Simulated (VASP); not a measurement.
# SnSe (Fm-3m) in VASP: notebook

The runs below take SnSe through vibrations by perturbation theory, with LDA.

Program: VASP 6.6.1. These are calculated values, not measurements. Logs are shortened: lines on timing, memory, paths and dates and some standing lists are left out, and cuts for length are marked.

## 1. The cell of the first run

It takes space group Fm-3m (No. 225, cubic). The conventional cell has a = 6.005 Å, b = 6.005 Å, c = 6.005 Å, α = 90.00°, β = 90.00°, γ = 90.00°. Sn (site symmetry m-3m) has 6 Se at 3.00 Å within 4.0 Å. Se (site symmetry m-3m) has 6 Sn at 3.00 Å within 4.0 Å.

## 2. Vibrations by perturbation theory, LDA

The input, INCAR:

```
SYSTEM = SnSe
PREC = Accurate
ENCUT = 500
EDIFF = 1E-8
ISMEAR = 0
SIGMA = 0.01
LREAL = .FALSE.
LASPH = .TRUE.
NELM = 120
ALGO = Normal
ISIF = 2
LWAVE = .FALSE.
LCHARG = .TRUE.
IBRION = 8
NSW = 1
LEPSILON = .TRUE.
GGA_COMPAT = .FALSE.
```

The input, KPOINTS:

```
Automatic mesh
0
G
  8 8 8
  0 0 0
```

The input, POSCAR:

```
SnSe
1.0
    0.0000000000      3.0022773882      3.0022773882
    3.0022773882      0.0000000000      3.0022773882
    3.0022773882      3.0022773882      0.0000000000
Sn Se
1 1
Direct
    0.0000000000      0.0000000000      0.0000000000
    0.5000000000      0.5000000000      0.5000000000
```

Potentials or basis: VASP PAW LDA potentials, release 64 (Sn_d, Se).

Run with:

```sh
cat potpaw_LDA.64/Sn_d/POTCAR potpaw_LDA.64/Se/POTCAR > POTCAR
mpirun -np 1 vasp_std > vasp.out
```

OUTCAR:

```text
SYSTEM = SnSe
   PREC = Accurate
   ENCUT = 500
   EDIFF = 1E-8
   ISMEAR = 0
   LREAL = .FALSE.
   LASPH = .TRUE.
   NELM = 120
   ISIF = 2
   IBRION = 8
   NSW = 1
   LEPSILON = .TRUE.

 ion  position               nearest neighbor table
   1  0.000  0.000  0.000-   2 3.00   2 3.00   2 3.00   2 3.00   2 3.00   2 3.00
   2  0.500  0.500  0.500-   1 3.00   1 3.00   1 3.00   1 3.00   1 3.00   1 3.00

  LATTYP: Found a face centered cubic cell.
 ALAT       =     6.0045547764

  Lattice vectors:

 A1 = (   0.0000000000,   3.0022773882,   3.0022773882)
 A2 = (   3.0022773882,   0.0000000000,   3.0022773882)
 A3 = (   3.0022773882,   3.0022773882,   0.0000000000)

Analysis of symmetry for initial positions (statically):
=====================================================================
 Subroutine PRICEL returns:
 Original cell was already a primitive cell.

 Routine SETGRP: Setting up the symmetry group for a
 face centered cubic supercell.

 Subroutine GETGRP returns: Found 48 space group operations
 (whereof 48 operations were pure point group operations)
 out of a pool of 48 trial point group operations.

The static configuration has the point symmetry O_h .

Analysis of symmetry for dynamics (positions and initial velocities):
=====================================================================
 Subroutine PRICEL returns:
 Original cell was already a primitive cell.

 Routine SETGRP: Setting up the symmetry group for a
 face centered cubic supercell.

 Subroutine GETGRP returns: Found 48 space group operations
 (whereof 48 operations were pure point group operations)
 out of a pool of 48 trial point group operations.

The dynamic configuration has the point symmetry O_h .

 Subroutine INISYM returns: Found 48 space group operations
 (whereof 48 operations are pure point group operations),
 and found     1 'primitive' translations

----------------------------------------------------------------------------------------

                                     Primitive cell

  volume of cell :      54.1231

  direct lattice vectors                    reciprocal lattice vectors
     0.000000000  3.002277388  3.002277388    -0.166540241  0.166540241  0.166540241
     3.002277388  0.000000000  3.002277388     0.166540241 -0.166540241  0.166540241
     3.002277388  3.002277388  0.000000000     0.166540241  0.166540241 -0.166540241

  length of vectors
     4.245861400  4.245861400  4.245861400     0.288456159  0.288456159  0.288456159

  position of ions in fractional coordinates (direct lattice)
     0.000000000  0.000000000  0.000000000
     0.500000000  0.500000000  0.500000000

  ion indices of the primitive-cell ions
   primitive index   ion index
                 1           1
                 2           2

----------------------------------------------------------------------------------------

 KPOINTS: Automatic mesh

Automatic generation of k-mesh.
 Grid dimensions read from file:
 generate k-points for:    8    8    8

 Generating k-lattice:

  Cartesian coordinates                     Fractional coordinates (reciprocal lattice)
    -0.020817530  0.020817530  0.020817530     0.125000000  0.000000000  0.000000000
[... 557 lines left out ...]
  ---------------------------------------------------
  free energy    TOTEN  =        -4.31246610 eV

  energy without entropy =       -4.31246610

------------------------ aborting loop because EDIFF is reached ----------------------------------------

--------------------------------------- Ionic step        2  -------------------------------------------

------------------------ aborting loop because EDIFF is reached ----------------------------------------

--------------------------------------- Ionic step        3  -------------------------------------------

------------------------ aborting loop because EDIFF is reached ----------------------------------------

 PIEZOELECTRIC TENSOR FIELD DIRECTION 3  (e Angst)
 -----------------------------------------------------------------------------
     0.01258  0.00000  0.00000           (  0.00000  0.00000  0.00000)
     0.00000  0.01258  0.00000           (  0.00000  0.00000  0.00000)
    -0.00000  0.00000 -0.01414           (  0.00000  0.00000  0.00001)

 PIEZOELECTRIC TENSOR FIELD DIRECTION 3  (C/m^2)
 -----------------------------------------------------------------------------
     0.00373  0.00000  0.00000
     0.00000  0.00373  0.00000
    -0.00000  0.00000 -0.00419

--------------------------------------- Ionic step        4  -------------------------------------------

------------------------ aborting loop because EDIFF is reached ----------------------------------------

[... ionic steps 5 to 6 ...]

--------------------------------------- Ionic step        7  -------------------------------------------

 Free energy of the ion-electron system (eV)
  ---------------------------------------------------
  ---------------------------------------------------
  free energy    TOTEN  =        -0.08400330 eV

  energy without entropy =       -0.08400330

------------------------ aborting loop because EDIFF is reached ----------------------------------------

 INTERNAL STRAIN TENSOR  FOR ION    2  DIRECTION 1   (eV/Angst):
 -----------------------------------------------------------------------------
    -0.00301  0.00000 -0.00000
     0.00000  0.00459 -0.00000
     0.00000 -0.00000  0.00459

 MACROSCOPIC STATIC DIELECTRIC TENSOR (including local field effects in DFT)
 ------------------------------------------------------
          28.733901    -0.000000    -0.000000
          -0.000000    28.733901     0.000000
           0.000000     0.000000    28.733901
 ------------------------------------------------------

 PIEZOELECTRIC TENSOR (including local field effects)  for field in x, y, z        (e  Angst)
          XX          YY          ZZ          XY          YZ          ZX
  --------------------------------------------------------------------------------
  x     0.00000     0.00000     0.00000     0.00000     0.00000     0.00000
  y     0.00000     0.00000     0.00000     0.00000     0.00000     0.00000
  z     0.00000     0.00000     0.00000     0.00000     0.00000     0.00000

 PIEZOELECTRIC TENSOR (including local field effects)  for field in x, y, z        (C/m^2)
          XX          YY          ZZ          XY          YZ          ZX
  --------------------------------------------------------------------------------
  x     0.00000     0.00000     0.00000     0.00000     0.00000     0.00000
  y     0.00000     0.00000     0.00000     0.00000     0.00000     0.00000
  z     0.00000     0.00000     0.00000     0.00000     0.00000     0.00000

 BORN EFFECTIVE CHARGES (including local field effects) (in |e|, cummulative output)
 ---------------------------------------------------------------------------------
 ion    1
    1     5.82003     0.00000     0.00000
    2     0.00000     5.82003     0.00000
    3     0.00000     0.00000     5.82003
 ion    2
    1    -5.82003     0.00000     0.00000
    2     0.00000    -5.82003     0.00000
    3     0.00000     0.00000    -5.82003

 INTERNAL STRAIN TENSOR FOR ION    2 for displacements in x,y,z  (eV/Angst):
          X           Y           Z          XY          YZ          ZX
  --------------------------------------------------------------------------------
  x     0.00000     0.00000     0.00000     0.00000     0.00000     0.00000
  y     0.00000     0.00000     0.00000     0.00000     0.00000     0.00000
  z     0.00000     0.00000     0.00000     0.00000     0.00000     0.00000

 SECOND DERIVATIVES (NOT SYMMETRIZED)
 ------------------------------------
               1X          1Y          1Z          2X          2Y          2Z
  1X     0.143210    0.000000    0.000000   -0.143210    0.000000    0.000000
  1Y     0.000000    0.143210    0.000000    0.000000   -0.143210    0.000000
  1Z     0.000000    0.000000    0.143210    0.000000    0.000000   -0.143210
  2X    -0.154129    0.000000    0.000000    0.154129    0.000000    0.000000
  2Y     0.000000   -0.154129    0.000000    0.000000    0.154129    0.000000
  2Z     0.000000    0.000000   -0.154129    0.000000    0.000000    0.154129

 Eigenvectors and eigenvalues of the dynamical matrix
 ----------------------------------------------------

   1 f  =    0.015685 THz     0.098550 2PiTHz    0.523185 cm-1     0.064867 meV
             X         Y         Z           dx          dy          dz
      0.000000  0.000000  0.000000     0.000000    0.310483   -0.722192
      3.002277  3.002277  3.002277     0.000000    0.244124   -0.567840
[... 21 lines left out ...]
   6 f/i=    0.878722 THz     5.521176 2PiTHz   29.311026 cm-1     3.634102 meV
             X         Y         Z           dx          dy          dz
      0.000000  0.000000  0.000000     0.000000    0.618093   -0.000000
      3.002277  3.002277  3.002277     0.000000   -0.786105   -0.000000

--------------------------------------------------------------------------------------------------------

 MACROSCOPIC STATIC DIELECTRIC TENSOR IONIC CONTRIBUTION
 ------------------------------------------------------
           0.000000     0.000000     0.000000
           0.000000     0.000000     0.000000
           0.000000     0.000000     0.000000
 ------------------------------------------------------

 ELASTIC MODULI CONTR FROM IONIC RELAXATION (kBar)
 Direction    XX          YY          ZZ          XY          YZ          ZX
 --------------------------------------------------------------------------------
 XX           0.0000      0.0000      0.0000      0.0000      0.0000      0.0000
 YY           0.0000      0.0000      0.0000      0.0000      0.0000      0.0000
 ZZ           0.0000      0.0000      0.0000      0.0000      0.0000      0.0000
 XY           0.0000      0.0000      0.0000      0.0000      0.0000      0.0000
 YZ           0.0000      0.0000      0.0000      0.0000      0.0000      0.0000
 ZX           0.0000      0.0000      0.0000      0.0000      0.0000      0.0000
 --------------------------------------------------------------------------------

 PIEZOELECTRIC TENSOR IONIC CONTR  for field in x, y, z        (C/m^2)
          XX          YY          ZZ          XY          YZ          ZX
  --------------------------------------------------------------------------------
  x     0.00000     0.00000     0.00000     0.00000     0.00000     0.00000
  y     0.00000     0.00000     0.00000     0.00000     0.00000     0.00000
  z     0.00000     0.00000     0.00000     0.00000     0.00000     0.00000
```

It took 4.6 min on 1 thread of Intel Xeon (Emerald Rapids), shared host; peak memory 0.27 GiB.

What came out:

* Electronic dielectric tensor (diagonal): 28.73
* Born charges (mean of the diagonal): Sn +5.82; Se -5.82 e
* Highest phonon frequency at Γ, LO-TO splitting left out: 1 cm⁻¹
* Most unstable mode: 29i cm⁻¹

Phonon frequencies in cm⁻¹ (negative: imaginary):
```tsv
q point	frequencies
(0.000, 0.000, 0.000)	-29 -29 -29 1 1 1
```

Electronic dielectric tensor:
```
28.73  0.00  0.00
 0.00 28.73  0.00
 0.00  0.00 28.73
```

Born effective charge tensors (e):
atom 1, Sn
```
5.82 0.00 0.00
0.00 5.82 0.00
0.00 0.00 5.82
```
atom 2, Se
```
-5.82  0.00  0.00
 0.00 -5.82  0.00
 0.00  0.00 -5.82
```

Caveat: the cell stands under pressure or tension, which shifts response properties; some modes are imaginary; spin-orbit coupling is left out, which moves the levels of the heavy elements.

## 3. Vibrations by perturbation theory, LDA (25.06 Å³/atom)

This run uses another cell than the first one, of 25.06 Å³/atom.

The input, INCAR:

```
ALGO     = Normal         # electronic algorithm
EDIFF    = 1E-8           # SCF threshold, eV
ENCUT    = 500            # plane-wave cutoff, eV
GGA_COMPAT= False        
IBRION   = 8              # ionic algorithm
ISIF     = 2              # what is computed and relaxed
ISMEAR   = 0              # smearing method
LASPH    = True           # aspherical terms in the spheres
LCHARG   = False          # write CHGCAR
LEPSILON = True           # dielectric tensor by DFPT
LREAL    = False          # projectors in reciprocal space
LWAVE    = False          # write WAVECAR
NBANDS   = 17             # bands
NELM     = 120            # most SCF steps
NSW      = 1              # ionic steps
PREC     = Accurate       # precision mode
SIGMA    = 0.01           # smearing width, eV
```

The input, KPOINTS:

```
k-points
0
Gamma
  8 8 8
```

The input, POSCAR:

```
SnSe
1.0
    0.0000000000      2.9264877525      2.9264877525
    2.9264877525      0.0000000000      2.9264877525
    2.9264877525      2.9264877525      0.0000000000
Sn Se
1 1
Direct
    0.0000000000      0.0000000000      0.0000000000
    0.5000000000      0.5000000000      0.5000000000
```

Potentials or basis: VASP PAW LDA potentials, release 64 (Sn_d, Se).

Run with:

```sh
cat potpaw_LDA.64/Sn_d/POTCAR potpaw_LDA.64/Se/POTCAR > POTCAR
mpirun -np 1 vasp_std > vasp.out
```

OUTCAR:

```text
EDIFF = 1E-8
   ENCUT = 500
   IBRION = 8
   ISIF = 2
   ISMEAR = 0
   LASPH = True
   LEPSILON = True
   LREAL = False
   NELM = 120
   NSW = 1
   PREC = Accurate

 ion  position               nearest neighbor table
   1  0.000  0.000  0.000-   2 2.93   2 2.93   2 2.93   2 2.93   2 2.93   2 2.93
   2  0.500  0.500  0.500-   1 2.93   1 2.93   1 2.93   1 2.93   1 2.93   1 2.93

  LATTYP: Found a face centered cubic cell.
 ALAT       =     5.8529755050

  Lattice vectors:

 A1 = (   0.0000000000,   2.9264877525,   2.9264877525)
 A2 = (   2.9264877525,   0.0000000000,   2.9264877525)
 A3 = (   2.9264877525,   2.9264877525,   0.0000000000)

Analysis of symmetry for initial positions (statically):
=====================================================================
 Subroutine PRICEL returns:
 Original cell was already a primitive cell.

 Routine SETGRP: Setting up the symmetry group for a
 face centered cubic supercell.
[... 779 lines left out ...]
 ------------------------------------
               1X          1Y          1Z          2X          2Y          2Z
  1X    -0.703607    0.000000    0.000000    0.703607    0.000000    0.000000
  1Y     0.000000   -0.703607    0.000000    0.000000    0.703607    0.000000
  1Z     0.000000    0.000000   -0.703607    0.000000    0.000000    0.703607
  2X     0.692054    0.000000    0.000000   -0.692054    0.000000    0.000000
  2Y     0.000000    0.692054    0.000000    0.000000   -0.692054    0.000000
  2Z     0.000000    0.000000    0.692054    0.000000    0.000000   -0.692054

 Eigenvectors and eigenvalues of the dynamical matrix
 ----------------------------------------------------

   1 f  =    1.894919 THz    11.906127 2PiTHz   63.207696 cm-1     7.836752 meV
             X         Y         Z           dx          dy          dz
      0.000000  0.000000  0.000000     0.000000    0.635165    0.000000
      2.926488  2.926488  2.926488     0.000000   -0.772376    0.000000
[... 21 lines left out ...]
   6 f/i=    0.007695 THz     0.048350 2PiTHz    0.256682 cm-1     0.031825 meV
             X         Y         Z           dx          dy          dz
      0.000000  0.000000  0.000000     0.000000    0.000000    0.772376
      2.926488  2.926488  2.926488     0.000000    0.000000    0.635165

--------------------------------------------------------------------------------------------------------

 MACROSCOPIC STATIC DIELECTRIC TENSOR IONIC CONTRIBUTION
 ------------------------------------------------------
         184.546486     0.000000    -0.000000
           0.000000   184.546486     0.000000
          -0.000000     0.000000   184.546486
 ------------------------------------------------------

 ELASTIC MODULI CONTR FROM IONIC RELAXATION (kBar)
 Direction    XX          YY          ZZ          XY          YZ          ZX
 --------------------------------------------------------------------------------
 XX           0.0000      0.0000      0.0000      0.0000      0.0000      0.0000
 YY           0.0000      0.0000      0.0000      0.0000      0.0000      0.0000
 ZZ           0.0000      0.0000      0.0000      0.0000      0.0000      0.0000
 XY           0.0000      0.0000      0.0000      0.0000      0.0000      0.0000
 YZ           0.0000      0.0000      0.0000      0.0000      0.0000      0.0000
 ZX           0.0000      0.0000      0.0000      0.0000      0.0000      0.0000
 --------------------------------------------------------------------------------

 PIEZOELECTRIC TENSOR IONIC CONTR  for field in x, y, z        (C/m^2)
          XX          YY          ZZ          XY          YZ          ZX
  --------------------------------------------------------------------------------
  x     0.00000     0.00000     0.00000     0.00000     0.00000     0.00000
  y     0.00000     0.00000     0.00000     0.00000     0.00000     0.00000
  z     0.00000     0.00000     0.00000     0.00000     0.00000     0.00000
```

stdout:

```text
POSCAR found type information on POSCAR SnSe
 POSCAR found :  2 types and       2 ions
 scaLAPACK will be used
 LDA part: xc-table for (Slater(with rela. corr.)+CA(PZ))
 , standard interpolation
 POSCAR, INCAR and KPOINTS ok, starting setup
 FFT: planning ... GRIDC
 FFT: planning ... GRID_SOFT
 FFT: planning ... GRID
 WAVECAR not read
 entering main loop
[... 23 lines left out ...]
  Direction:   3
 dielectric tensor                  component  3 :    -3.011     1.037    31.232
 Linear response DOF=           2
 Linear response progress:
 first order change of Fermi-energy   0.22646E-03
 force on displaced ion       1 direction 1 :  -0.704   0.000   0.000
 Born effective charge ion    1 direction 1 :   6.348   0.000   0.000
 Linear response progress:
 first order change of Fermi-energy  -0.29171E-03
 force on displaced ion       2 direction 1 :  -0.692   0.000   0.000
 Born effective charge ion    2 direction 1 :  -5.598   0.000   0.000
 Born effective charges drift removed
 Linear response finished
```

Run time: 10 min. Hardware: 1 thread of Intel Xeon 8481C, shared host; peak memory 0.27 GiB.

Results:

```
Electronic dielectric tensor (diagonal)                 : 31.23
Born charges (mean of the diagonal)                     : Sn +5.97; Se -5.97 e
Highest phonon frequency at Γ, LO-TO splitting left out : 63 cm⁻¹
```

Phonon frequencies in cm⁻¹ (negative: imaginary):
| q point | frequencies |
| --- | --- |
| (0.000, 0.000, 0.000) | 0 0 0 63 63 63 |

Electronic dielectric tensor:
```
31.23  0.00  0.00
 0.00 31.23  0.00
 0.00  0.00 31.23
```

Born effective charge tensors (e):
atom 1, Sn
```
5.97 0.00 0.00
0.00 5.97 0.00
0.00 0.00 5.97
```
atom 2, Se
```
-5.97  0.00  0.00
 0.00 -5.97  0.00
 0.00  0.00 -5.97
```

Caveat: the cell stands under pressure or tension, which shifts response properties; spin-orbit coupling is left out, which moves the levels of the heavy elements.
